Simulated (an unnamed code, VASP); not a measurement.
**NaH in VASP and in the unnamed code**

INCAR

```
ALGO = Normal
EDIFF = 1E-6
EDIFFG = -0.015
ENCUT = 600
GGA = PE
IBRION = 2
ISIF = 3
ISMEAR = 0
LASPH = True
LCHARG = False
LREAL = False
LWAVE = False
NELM = 80
NSW = 80
PREC = Accurate
SIGMA = 0.02
```

The input KPOINTS:

```
k-points
0
Gamma
  8 8 8
```

POSCAR

```
NaH
1.0
    0.0000000000      2.4154536897     -2.4154536897
    4.8309073794      0.0000000000      0.0000000000
   -2.4154536897     -4.8309073794     -2.4154536897
Na H
3 3
Direct
    1.0000000000      0.0000000000      1.0000000000
    0.3333333333      0.3333333333      0.6666666667
    0.6666666667      0.6666666667      0.3333333333
    0.0000000000      0.5000000000      0.0000000000
    0.3333333333      0.8333333333      0.6666666667
    0.6666666667      0.1666666667      0.3333333333
```

Input for the unnamed code:

```yaml
crystal:
  lattice:
    - [0.0, 2.4154536897, -2.4154536897]
    - [4.8309073794, 0.0, 0.0]
    - [-2.4154536897, -4.8309073794, -2.4154536897]
  atoms:
    - { symbol: Na, position: [1.0, 0.0, 1.0] }
    - { symbol: Na, position: [0.3333333333, 0.3333333333, 0.6666666667] }
    - { symbol: Na, position: [0.6666666667, 0.6666666667, 0.3333333333] }
    - { symbol: H, position: [0.0, 0.5, 0.0] }
    - { symbol: H, position: [0.3333333333, 0.8333333333, 0.6666666667] }
    - { symbol: H, position: [0.6666666667, 0.1666666667, 0.3333333333] }
basis:
  ecutwfc: 420
kpoints:
  mp_grid: { grid: [8, 8, 8] }
hamiltonian:
  xc: pbe
scf:
  occupations: { method: gaussian, width: 0.02 }
output:
  forces: true
  stress: true
  eigenvalues: true
relax:
  adjacent_minimum: "off"
  f_tol: 0.015
  max_steps: 60
  cell: { stress_tol: 0.15 }
```

Alike in both runs: task relaxation of cell and atoms; functional PBE; k mesh 8 × 8 × 8; occupations gaussian, width 0.02 eV; no spin polarisation.

|  | VASP | unnamed code |
| --- | --- | --- |
| version | VASP 6.6.1 | unnamed code |
| potentials or method | VASP PAW PBE potentials, release 64 (Na_pv, H) | scalar-relativistic, plane waves, PAW |
| plane-wave cutoff (eV) | 600 | 420 |
| valence electrons in the cell | 24 | 30 |

```csv
,VASP,unnamed code,unnamed code less VASP
"gap on the k mesh at the Fermi level, each at its own relaxed structure (eV)",3.76,3.76,+0.001
relaxed volume (Å³/atom),14.09,14.09,0.000
relaxed length of the cell vector where the two differ most in proportion (Å),5.917,5.917,0.0000
```

VASP's potentials hold 24 valence electrons a cell and the unnamed code's 30, so a difference there can come from the potentials and not from the codes.

Noted on VASP's run: the relaxation stopped at its first step, so nothing moved.

Time and hardware:

- unnamed code: 14 s of wall time on 1 thread of an Arm Neoverse V2, started by `dft run input.yaml --threads 1 --pin off --max-ram 2560MiB --backend cpu --events-out ev --progress --plain --runs-dir out`.

Each time is that of a single run on a shared host, so it is rough. The unnamed code's time covers its whole relaxation, of 2 steps. The unnamed code was a development build. These times show the scale of the cost.
